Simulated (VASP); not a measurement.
Wanted: the native input for a VASP 6.6.1 run.

```
Task                   : single point
Functional             : PBEsol
Potentials or basis    : VASP PAW PBE potentials, release 64 (S, Na_pv, Zr_sv, Ag)
Cutoff                 : 520 eV
k mesh                 : 2 × 3 × 3
Occupations            : gaussian, width 0.1 eV
Spin                   : no spin polarisation
Dipole correction      : no
Further INCAR settings : LREAL = Auto; ALGO = Normal; EDIFF = 1e-06; NBANDS = 67
```

The structure of NaZr2AgS11 lies in POSCAR:

```
NaZr2AgS11
1.0
    9.4843055700     -0.0063202400     -0.0564659600
   -0.8026782400      6.7943189200      0.0827626700
   -2.6404374700     -2.1887803100      6.1887954200
S Na Zr Ag
11 1 2 1
Direct
    0.3739386149      0.7787956115      0.5938053125
    0.6052060195      0.2263715673      0.3795815283
    0.0511453842      0.3583575912      0.3879404923
    1.0150067715      0.6777389681      0.6391096452
    0.4911304096      0.5070754744      0.9902754598
    0.2865924955      0.2197573843      0.5209391802
    0.6936511999      0.7815500732      0.5066083619
    0.1349358578      0.2515397733      0.8631453808
    0.9088059554      0.7534309900      0.1677891366
    0.6969576314      0.2049629869      0.9393404860
    0.2913070290      0.7759182860      0.0756746394
    1.0316578293      1.0047679504     -0.0179092571
    0.2316961948      0.5134301388      0.7392965494
    0.7503220727      0.5085265361      0.2667363405
    0.5041370372      0.9848685232      0.4923128051
```

These files were run (other wordings do the same):

INCAR

```
SYSTEM = NaZr2AgS11
ALGO = Normal
EDIFF = 1E-6
ENCUT = 520
GGA = PS
ISIF = 2
ISMEAR = 0
LASPH = .TRUE.
LCHARG = .FALSE.
LREAL = Auto
LWAVE = .FALSE.
NBANDS = 67
NELM = 100
PREC = Accurate
SIGMA = 0.1
```

KPOINTS

```
k-points
0
G
  2 3 3
  0 0 0
```

Potentials or basis: VASP PAW PBE potentials, release 64 (S, Na_pv, Zr_sv, Ag).

Launch:

```bash
$ cat potpaw_PBE.64/S/POTCAR potpaw_PBE.64/Na_pv/POTCAR potpaw_PBE.64/Zr_sv/POTCAR potpaw_PBE.64/Ag/POTCAR > POTCAR
$ mpirun -np 1 vasp_std > vasp.out
```

It gave:

```json
{
  "Pressure": "-0.2 GPa",
  "Largest force": "2.095 eV/Å",
  "Band gap on the k mesh": "zero (bands 54 and 55 overlap by 0.16 eV)"
}
```

Caveat: the k points lie up to 0.37 Å⁻¹ apart; the PAW data sets were made with another functional, which shifts forces and pressure a little.

It took 11 min on 1 thread of Intel(R) Xeon(R) Platinum 8488C (Sapphire Rapids), on a shared host, peak memory 0.58 GiB.
